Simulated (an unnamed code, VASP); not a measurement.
**One calculation of P, two programs**

```
P
1.0
     1.66141   -5.09728    0.00000
     1.66141    5.09728    0.00000
     0.00000    0.00000    4.16484
P
4
Cartesian
  1.6614 -4.0129 0.2994
  1.6614 -1.0844 2.3818
  1.6614 4.0129 3.8654
  1.6614 1.0844 1.7830
```

Alike in both runs: functional PBE; dispersion D3(BJ); k mesh 14 × 14 × 10; occupations gaussian, width 0.1 eV; no spin polarisation.

The unnamed code relaxed the structure, and its values are those at the end. VASP's run is a single point on that final structure, the one shown.

```csv
,VASP,unnamed code
version,VASP 6.6.1,unnamed code
potentials or method,"VASP PAW PBE potentials, release 64 (P)","scalar-relativistic, plane waves, PAW"
plane-wave cutoff (eV),520,420
valence electrons in the cell,20,20
```

```csv
,VASP,unnamed code,unnamed code less VASP
gap on the k mesh at the Fermi level (eV),none,none,-
pressure (GPa),-0.4,0.0,+0.35
rms of the force components (eV/Å),0.035,0.001,-0.0338
```

A gap of «none» marks a metal or a gap that the smearing closes.

Time and hardware:

- unnamed code: 168 s of wall time on 1 thread of an Intel Xeon at 2.5 GHz (Skylake/Cascade Lake), started by `dft run input.yaml --threads 1 --pin off --max-ram 2560MiB --backend cpu --events-out ev --progress --plain --runs-dir out`.

Each run was timed once on a host shared with other jobs, which can slow it. The unnamed code's time covers its whole relaxation, of 4 steps. The unnamed code was a development build. These times show the scale of the cost.
